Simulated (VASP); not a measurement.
# BaPd2C2 (I4/mmm) in VASP: single point with r2SCAN

Aim: the single point of BaPd2C2 with r2SCAN.

Program: VASP 6.6.1. These are calculated values, not measurements. Logs are shortened: lines on timing, memory, paths and dates and some standing lists are left out, and cuts for length are marked.

**1. The cell of the first run**

It takes space group I4/mmm (No. 139, tetragonal). Conventional cell: a = 3.827 Å, b = 3.827 Å, c = 11.507 Å, α = 90.00°, β = 90.00°, γ = 90.00°. Within 2.9 Å of Pd (site symmetry -4m2) lie 4 C at 2.16 Å and 4 Pd at 2.71 Å. Ba (site symmetry 4/mmm) has 10 C at 3.29 to 3.88 Å and 8 Pd at 3.45 Å and 4 Ba at 3.83 Å within 4.3 Å. C (site symmetry 4mm) has 4 Pd at 2.16 Å within 2.9 Å.

**2. Single point, r2SCAN**

File POSCAR:

```
BaPd2C2
1.0
    0.0000000000      3.8272009667     -0.0000001700
    3.8272009667      0.0000000000     -0.0000001700
    1.9136002278      1.9136002278     -5.7533124537
Pd Ba C
2 1 2
Direct
    0.7500000000      0.2500000000      0.5000000000
    0.2500000000      0.7500000000      0.5000000000
    0.0000000000      0.0000000000      0.0000000000
    0.3370014544      0.3370014544      0.3259970912
    0.6629985456      0.6629985456      0.6740029088
```

File INCAR.step1:

```
PREC = Accurate
ENCUT = 660
ISMEAR = -1
SIGMA = 0.0593
LREAL = F
LASPH = T
NELM = 120
NBANDS = 27
GGA = PE
ALGO = Normal
EDIFF = 1E-5
LWAVE = T
LCHARG = F
GGA_COMPAT = F
```

File INCAR.step2:

```
PREC = Accurate
ENCUT = 660
EDIFF = 1E-6
ISMEAR = -1
SIGMA = 0.0593
LREAL = F
LASPH = T
NELM = 120
ALGO = Normal
ISIF = 2
LWAVE = F
LCHARG = T
METAGGA = R2SCAN
LMIXTAU = T
LELF = T
LVHAR = T
NBANDS = 27
ISTART = 1
GGA_COMPAT = F
```

File KPOINTS:

```
Automatic mesh
0
Gamma
  7 7 7
```

Potentials or basis: VASP PAW PBE potentials, release 64 (Pd, Ba_sv, C).

On the command line:

```console
cat potpaw_PBE.64/Pd/POTCAR potpaw_PBE.64/Ba_sv/POTCAR potpaw_PBE.64/C/POTCAR > POTCAR
cp INCAR.step1 INCAR
mpirun -np 1 vasp_std > vasp.out
cp INCAR.step2 INCAR
mpirun -np 1 vasp_std > vasp.out
```

OUTCAR:

```text
PREC = Accurate
   ENCUT = 660
   EDIFF = 1E-6
   ISMEAR = -1
   LREAL = F
   LASPH = T
   NELM = 120
   ISIF = 2
   METAGGA = R2SCAN
   ISTART = 1

 ion  position               nearest neighbor table
   1  0.750  0.250  0.500-   4 2.16   5 2.16   5 2.16   4 2.16   2 2.71   2 2.71   2 2.71   2 2.71
                             3 3.45   3 3.45   3 3.45   3 3.45
   2  0.250  0.750  0.500-   4 2.16   5 2.16   5 2.16   4 2.16   1 2.71   1 2.71   1 2.71   1 2.71
                             3 3.45   3 3.45   3 3.45   3 3.45
   3  0.000  0.000  0.000-   5 3.29   4 3.29   5 3.29   4 3.29   4 3.29   5 3.29   5 3.29   4 3.29
                             1 3.45   2 3.45   2 3.45   1 3.45   2 3.45   1 3.45   2 3.45   1 3.45
   4  0.337  0.337  0.326-   2 2.16   1 2.16   1 2.16   2 2.16   3 3.29   3 3.29   3 3.29   3 3.29

   5  0.663  0.663  0.674-   2 2.16   1 2.16   1 2.16   2 2.16   3 3.29   3 3.29   3 3.29   3 3.29

  LATTYP: Found a body centered tetragonal cell.
 ALAT       =     3.8272009667
 C/A-ratio  =     3.0065378504

  Lattice vectors:

 A1 = (  -1.9136002278,   1.9136007389,   5.7533122837)
 A2 = (   1.9136007389,  -1.9136002278,   5.7533122837)
 A3 = (   1.9136002278,   1.9136002278,  -5.7533124537)

Analysis of symmetry for initial positions (statically):
=====================================================================
 Subroutine PRICEL returns:
 Original cell was already a primitive cell.

 Routine SETGRP: Setting up the symmetry group for a
 body centered tetragonal supercell.

 Subroutine GETGRP returns: Found 16 space group operations
 (whereof 16 operations were pure point group operations)
 out of a pool of 16 trial point group operations.

The static configuration has the point symmetry D_4h.

Analysis of symmetry for dynamics (positions and initial velocities):
=====================================================================
 Subroutine PRICEL returns:
 Original cell was already a primitive cell.

 Routine SETGRP: Setting up the symmetry group for a
 body centered tetragonal supercell.

 Subroutine GETGRP returns: Found 16 space group operations
 (whereof 16 operations were pure point group operations)
 out of a pool of 16 trial point group operations.

The dynamic configuration has the point symmetry D_4h.

 Subroutine INISYM returns: Found 16 space group operations
 (whereof 16 operations are pure point group operations),
 and found     1 'primitive' translations

----------------------------------------------------------------------------------------

                                     Primitive cell

  volume of cell :      84.2715

  direct lattice vectors                    reciprocal lattice vectors
     0.000000000  3.827200967 -0.000000170     0.000000004  0.261287563  0.086906448
     3.827200967  0.000000000 -0.000000170     0.261287563  0.000000004  0.086906448
     1.913600228  1.913600228 -5.753312454    -0.000000008 -0.000000008 -0.173812919

  length of vectors
     3.827200967  3.827200967  6.358013515     0.275361438  0.275361438  0.173812919

  position of ions in fractional coordinates (direct lattice)
     0.750000000  0.250000000  0.500000000
     0.250000000  0.750000000  0.500000000
     0.000000000  0.000000000  0.000000000
     0.337001454  0.337001454  0.325997091
     0.662998546  0.662998546  0.674002909

  ion indices of the primitive-cell ions
   primitive index   ion index
                 1           1
                 2           2
                 3           3
                 4           4
                 5           5

----------------------------------------------------------------------------------------

 KPOINTS: Automatic mesh

Automatic generation of k-mesh.
 Grid dimensions read from file:
 generate k-points for:    7    7    7

 Generating k-lattice:

  Cartesian coordinates                     Fractional coordinates (reciprocal lattice)
     0.000000001  0.037326795  0.012415207     0.142857143 -0.000000000  0.000000000
     0.037326795  0.000000001  0.012415207    -0.000000000  0.142857143  0.000000000
    -0.000000001 -0.000000001 -0.024830417     0.000000000  0.000000000  0.142857143

  Length of vectors
     0.039337348  0.039337348  0.024830417

  Shift w.r.t. Gamma in fractional coordinates (k-lattice)
     0.000000000  0.000000000  0.000000000

 Subroutine IBZKPT returns following result:
 ===========================================

 Found     40 irreducible k-points:

 Following reciprocal coordinates:
            Coordinates               Weight
  0.000000  0.000000  0.000000      1.000000
  0.142857  0.000000 -0.000000      8.000000
  0.285714  0.000000 -0.000000      8.000000
  0.428571  0.000000 -0.000000      8.000000
  0.142857  0.142857 -0.000000      8.000000
  0.285714  0.142857 -0.000000     16.000000
[... 16 lines left out ...]
  0.285714  0.285714  0.142857      8.000000
  0.428571  0.285714  0.142857     16.000000
 [... further k-points ...]
   k-points           NKPTS =     40   k-points in BZ     NKDIM =     40   number of bands    NBANDS=     27
   number of dos      NEDOS =    301   number of ions     NIONS =      5
   total plane-waves  NPLWV =  55296
   dimension x,y,z NGX =    32 NGY =   32 NGZ =   54
   dimension x,y,z NGXF=    64 NGYF=   64 NGZF=  108
   ions per type =               2   1   2
   NGX,Y,Z   is equivalent  to a cutoff of  13.90, 13.90, 14.12 a.u.
   NGXF,Y,Z  is equivalent  to a cutoff of  27.80, 27.80, 28.24 a.u.
 SYSTEM =  unknown system
   PREC   = accura    normal or accurate (medium, high low for compatibility)
   ISTART =      1    job   : 0-new  1-cont  2-samecut
   ICHARG =      0    charge: 1-file 2-atom 10-const
   ISPIN  =      1    spin polarized calculation?
   LNONCOLLINEAR =      F non collinear calculations
   LSORBIT =      F    spin-orbit coupling
   LASPH  =      T    aspherical Exc in radial PAW
   ENCUT  =  660.0 eV  48.51 Ry    6.96 a.u.   8.02  8.02 13.32*2*pi/ulx,y,z
   NELM   =    120;   NELMIN=  2; NELMDL=  0     # of ELM steps
   EDIFF  = 0.1E-05   stopping-criterion for ELM
   LREAL  =      F    real-space projection
   EDIFFG = 0.1E-04   stopping-criterion for IOM
   NSW    =      0    number of steps for IOM
   IBRION =     -1    ionic relax: 0-MD 1-quasi-New 2-CG
   NFREE  =      0    steps in history (QN), initial steepest desc. (CG)
   ISIF   =      2    stress and relaxation
   ISYM   =      2    0-nonsym 1-usesym 2-fastsym
   POTIM  = 0.5000    time-step for ionic-motion
   TEBEG  =    0.0;   TEEND  =   0.0 temperature during run
   PSTRESS=    0.0 pullay stress
   NELECT =      38.0000    total number of electrons
   NUPDOWN=      -1.0000    fix difference up-down
   EMIN   =  10.00;   EMAX   =-10.00  energy-range for DOS
   EFERMI =   0.00;   METHOD = LEGACY
   ISMEAR =    -1;   SIGMA  =   0.06  broadening in eV -4-tet -1-fermi 0-gaus
   EFERMI_NEDOS =   21; number of points for ismear=-14 and -15
   IALGO  =     38    algorithm
   IMIX   =      4    mixing-type and parameters
     AMIX     =   0.40;   BMIX     =  1.00
     AMIX_MAG =   1.60;   BMIX_MAG =  1.00
  volume/ion in A,a.u.               =      16.85       113.74
  Fermi-wavevector in a.u.,A,eV,Ry     =   1.255382  2.372328 21.442561  1.575984
  Thomas-Fermi vector in A             =   2.389141
   LORBIT       =      0    0 simple, 1 ext, 2 COOP (PROOUT), +10 PAW based schemes
   METAGGA = R2SCAN    functional components
   LHFCALC =     F    Hartree Fock is set to
   AEXX    =    0.0000 exact exchange contribution
   IVDW    =     0    specifies the selected vdW correction
   LEPSILON=     F    determine dielectric tensor
   LRPA    =     F    only Hartree local field effects (RPA)
 non-spin polarized calculation
  energy-cutoff  :      660.00
  volume of cell :       84.27
 maximum number of plane-waves:      3274
   NGX = 17   NGY = 17   NGZ = 27

 number of electron      37.9999995 magnetization

 Free energy of the ion-electron system (eV)
  ---------------------------------------------------
  ext. energy  EPLUGINS =         0.00000000
  ---------------------------------------------------
  free energy    TOTEN  =       -89.49615221 eV

  energy without entropy =      -89.46499219  energy(sigma->0) =      -89.48057220

 E-fermi :   6.7193     XC(G=0): -11.6862

 val. band max:        6.7123306759   @ k =  -0.2857  -0.4286   0.1429
 cond. band min:       6.7255487934   @ k =  -0.1429  -0.2857   0.2857
 fundamental gap:      0.0132181174
 Fermi energy:         6.7192637395

 k-point     1 :       0.0000    0.0000    0.0000
  band No.  band energies     occupation
      1     -22.7058      2.00000
      2      -7.6865      2.00000
      3      -7.1303      2.00000
      4      -7.1303      2.00000
      5      -6.3567      2.00000
      6      -5.2659      2.00000
[... 19 lines left out ...]
     26      12.7593      0.00000
     27      12.7593      0.00000

 k-point     2 :       0.1429    0.0000   -0.0000
  band No.  band energies     occupation
      1     -22.6887      2.00000
      2      -7.6703      2.00000
      3      -7.4036      2.00000
      4      -7.1100      2.00000
      5      -6.0796      2.00000
      6      -5.2271      2.00000
[... 19 lines left out ...]
     26      11.9170      0.00000
     27      12.5725      0.00000

 k-point     3 :       0.2857    0.0000   -0.0000
  band No.  band energies     occupation
      1     -22.6499      2.00000
      2      -7.8801      2.00000
      3      -7.5826      2.00000
      4      -7.0641      2.00000
      5      -5.5960      2.00000
      6      -5.1526      2.00000
[... 594 lines left out ...]
      1     -22.5963      2.00000
      2      -7.7865      2.00000
      3      -7.6315      2.00000
      4      -7.4588      2.00000
      5      -5.2448      2.00000
      6      -4.9642      2.00000
[... 19 lines left out ...]
     26      11.7117      0.00000
     27      12.0423      0.00000

 k-point    24 :       0.4286    0.2857    0.1429
  band No.  band energies     occupation
      1     -22.5658      2.00000
      2      -8.0123      2.00000
      3      -7.6104      2.00000
      4      -7.3963      2.00000
      5      -5.0295      2.00000
      6      -4.9141      2.00000
[... 19 lines left out ...]
     26      11.9794      0.00000
     27      12.2926      0.00000

 [... further k-points ...]

------------------------ aborting loop because EDIFF is reached ----------------------------------------

  FORCE on cell =-STRESS in cart. coord.  units (eV):
  Direction    XX          YY          ZZ          XY          YZ          ZX
  --------------------------------------------------------------------------------------
  -------------------------------------------------------------------------------------
  Total        0.4408061      0.4408061      0.4590564      0.0000000      0.0000000      0.0000000
  in kB        8.3806505      8.3806505      8.7276262      0.0000000      0.0000000      0.0000000
  external PRESSURE =       8.4963090 kB  Pullay stress =       0.0000000 kB

 VOLUME and BASIS-vectors are now :
 -----------------------------------------------------------------------------
  energy-cutoff  :      660.00
  volume of cell :       84.27
      direct lattice vectors                 reciprocal lattice vectors
     0.000000000  3.827200967 -0.000000170     0.000000004  0.261287563  0.086906448
     3.827200967  0.000000000 -0.000000170     0.261287563  0.000000004  0.086906448
     1.913600228  1.913600228 -5.753312454    -0.000000008 -0.000000008 -0.173812919

 POSITION                                       TOTAL-FORCE (eV/Angst)
 -----------------------------------------------------------------------------------
      1.91360      3.82720     -2.87666        -0.000000      0.000000     -0.000000
      3.82720      1.91360     -2.87666         0.000000     -0.000000     -0.000000
      0.00000      0.00000      0.00000        -0.000000     -0.000000     -0.000000
      1.91360      1.91360     -1.87556        -0.000000     -0.000000     -0.006982
      3.82720      3.82720     -3.87775         0.000000      0.000000      0.006982
 -----------------------------------------------------------------------------------
    total drift:                               -0.000000     -0.000000     -0.000000

  FREE ENERGIE OF THE ION-ELECTRON SYSTEM (eV)
  ---------------------------------------------------
  free  energy   TOTEN  =       -89.4961522055 eV

  energy  without entropy=      -89.4649921934  energy(sigma->0) =      -89.48057220
```

Wall time 6.9 min (1 thread of Intel Xeon 8481C, shared host); peak memory 0.33 GiB.

What came out:

| Property | Result |
| --- | --- |
| Free energy | -89.4962 eV |
| Pressure | 0.8 GPa |
| Largest force | 0.007 eV/Å |
| Band gap on the k mesh | zero (bands 19 and 20 overlap by 1.63 eV) |

Forces in eV/Å, atoms in the order of the input:
```
Pd   0.000  0.000  0.000
Pd   0.000  0.000  0.000
Ba   0.000  0.000  0.000
C    0.000  0.000 -0.007
C    0.000  0.000  0.007
```

Caveat: the PAW data sets were made with another functional, which shifts forces and pressure a little; spin-orbit coupling is left out, which moves the levels of the heavy elements.
